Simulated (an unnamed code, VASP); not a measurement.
One calculation of GeSe, two programs

Contents of INCAR:

```
ALGO     = Normal         # electronic algorithm
DIPOL    = 0.5 0.5 0.332
EDIFF    = 1E-6           # SCF threshold, eV
ENCUT    = 410            # plane-wave cutoff, eV
GGA      = PE             # functional
GGA_COMPAT= F            
IDIPOL   = 3            
ISIF     = 2              # what is computed and relaxed
ISMEAR   = -1             # smearing method
LASPH    = T              # aspherical terms in the spheres
LCHARG   = F              # write CHGCAR
LDIPOL   = T            
LREAL    = F              # projectors in reciprocal space
LWAVE    = F              # write WAVECAR
NBANDS   = 28             # bands
NELM     = 120            # most SCF steps
NELMDL   = -8           
PREC     = Accurate       # precision mode
SIGMA    = 0.02           # smearing width, eV
```

The input KPOINTS:

```
k-points
0
Gamma
  6 8 1
```

POSCAR

```
GeSe
1.0
    4.7269959355      0.0000000000      0.0000000000
    0.0000000000      3.7666806708      0.0000000000
    0.0000000000      0.0000000000     28.5898018004
Ge Se
2 2
Direct
    0.1173524556      0.0000000000      0.3778433036
    0.6173524556      0.5000000000      0.2867293343
    0.4826475444      0.5000000000      0.3723916333
   -0.0173524556      0.0000000000      0.2921810046
```

Input for the unnamed code:

```yaml
crystal:
  lattice:
    - [4.7269959355, 0.0, 0.0]
    - [0.0, 3.7666806708, 0.0]
    - [0.0, 0.0, 28.5898018004]
  atoms:
    - { symbol: Ge, position: [0.1173524556, 0.0, 0.3778433036] }
    - { symbol: Se, position: [0.4826475444, 0.5, 0.3723916333] }
    - { symbol: Ge, position: [0.6173524556, 0.5, 0.2867293343] }
    - { symbol: Se, position: [-0.0173524556, 0.0, 0.2921810046] }
  periodic: [true, true, false]
kpoints:
  mp_grid: { grid: [6, 8, 1] }
  band_path:
    path:
      - [0.0, 0.0, 0.0]
      - [0.5, 0.0, 0.0]
      - [0.5, 0.5, 0.0]
      - [0.0, 0.5, 0.0]
      - [0.4, 0.0, 0.0]
      - [0.382812, 0.0, 0.0]
      - [0.0, 0.377604, 0.0]
    npoints: 1
hamiltonian:
  xc: pbe
scf:
  occupations: { method: fermi_dirac, width: 0.02 }
  n_extra_bands: 5
output:
  forces: true
  stress: true
  eigenvalues: true
```

Alike in both runs: task single point; functional PBE; k mesh 6 × 8 × 1; occupations fermi-dirac, width 0.02 eV; no spin polarisation.

|  | VASP | unnamed code |
| --- | --- | --- |
| version | VASP 6.6.1 | unnamed code |
| potentials or method | VASP PAW PBE potentials, release 64 (Ge_d, Se) | plane waves, PAW |
| plane-wave cutoff (eV) | 410 | 420 |
| valence electrons in the cell | 40 | 60 |

The unnamed code gave:

```
gap on the k mesh at the Fermi level (eV) : 1.59
rms of the force components (eV/Å)        : 0.156
```

Question: Estimate VASP's values.

Answer: gap on the k mesh at the Fermi level (eV): 1.58; rms of the force components (eV/Å): 0.167.

VASP's potentials hold 40 valence electrons a cell and the unnamed code's 60, so a difference there can come from the potentials and not from the codes.

Run times:

- unnamed code: 13 s of wall time on 2 threads of an AMD EPYC 7R13 (Zen 3), started by `dft run input.yaml --threads 2 --pin off --max-ram 29491MiB --backend cpu --events-out ev --progress --plain --runs-dir out`.

Each run was timed once on a shared host, so it is rough. A run may also have computed things that aren't shown. The unnamed code was a development build. These times show the scale of the cost.
